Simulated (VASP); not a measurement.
Crystal: SnO2.

```
Sn O
1.0
    -0.10359    2.49271    2.49271
     2.49271   -0.10359    2.49271
     2.49271    2.49271   -0.10359
Sn O
1 2
Direct
  0.00000 0.00000 0.00000
  0.25158 0.25158 0.25158
  0.74842 0.74842 0.74842
```

This cell differs from its parent crystal: epitaxial 111 strain +2.5%.

Base run:

```yaml
Program: VASP 6.6.1
Functional: r2SCAN
Potentials_or_basis: VASP PAW PBE potentials, release 64 (Sn_d, O)
Cutoff: 660 eV
k_mesh: 8 × 8 × 8
Occupations: gaussian, width 0.01 eV
Spin: no spin polarisation
```

Its results: band gap on the k mesh 0.81 eV (least direct gap 2.07 eV); pressure -0.9 GPa; largest force 0.027 eV/Å.

The run is repeated on the same cell with these changes: functional from r2SCAN to PBE; cutoff from 660 eV to 600 eV; occupations from gaussian, width 0.01 eV to fermi-dirac, width 0.02 eV. What comes out?

Band gap on the k mesh 0.24 eV (least direct gap 1.46 eV); pressure 7.7 GPa; largest force 0.094 eV/Å.

Caveats: the structure was generated, so it needn't be the stable form of SnO2; spin-orbit coupling is left out, which moves the levels of the heavy elements; the PAW data sets were made with another functional, which shifts forces and pressure a little (at least some runs); the cell stands under pressure (at least some runs); semilocal functionals underestimate gaps, and a narrow one can read as zero (at least some runs).

A k mesh can miss the band edges.

Wall time of the runs with 3 atoms in the input: PBE single point, 24 s; r2SCAN single point, 1.9 min. They ran on one MPI rank of AMD EPYC 9R45 (Zen 5). Launch command: `mpirun -np 1 vasp_std > vasp.out`. Each time covers all that its run computed. The hosts were shared with other jobs.
